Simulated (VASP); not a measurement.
NbC (Niobocarbide): single point with PBEsol

NbC (Niobocarbide):

```
Nb C
1.0
     0.00000    2.26396    2.26396
     2.26396    0.00000    2.26396
     2.26396    2.26396    0.00000
Nb C
1 1
Direct
  0.00000 0.00000 0.00000
  0.50000 0.50000 0.50000
```

| Quantity | Value |
| --- | --- |
| Program | VASP 6.6.1 |
| Task | single point |
| Functional | PBEsol |
| Potentials or basis | VASP PAW PBE potentials, release 64 (Nb_sv, C) |
| Cutoff | 600 eV |
| k mesh | 10 × 10 × 10 |
| Occupations | fermi-dirac, width 0.05 eV |
| Spin | no spin polarisation |

```
Pressure : -15.6 GPa
```

Levels at points of the mesh, in eV from the Fermi level:
| k point | band 7 | band 8 | band 9 | band 10 | band 11 | band 12 |
| --- | --- | --- | --- | --- | --- | --- |
| (0.00, 0.00, 0.00) | -1.20 | -1.20 | -0.10 | -0.10 | -0.10 | 0.38 |
| (0.50, 0.00, 0.00) | -4.86 | -4.86 | 2.07 | 2.07 | 3.44 | 5.69 |
| (0.50, 0.50, 0.00) | -3.78 | -1.22 | -1.22 | 1.93 | 3.11 | 3.11 |

Run time: 26 s on 1 thread of Intel(R) Xeon(R) Platinum 8375C CPU @ 2.90GHz (Ice Lake), on a shared host, peak memory 0.16 GiB.

Caveat: the PAW data sets were made with another functional, which shifts forces and pressure a little.
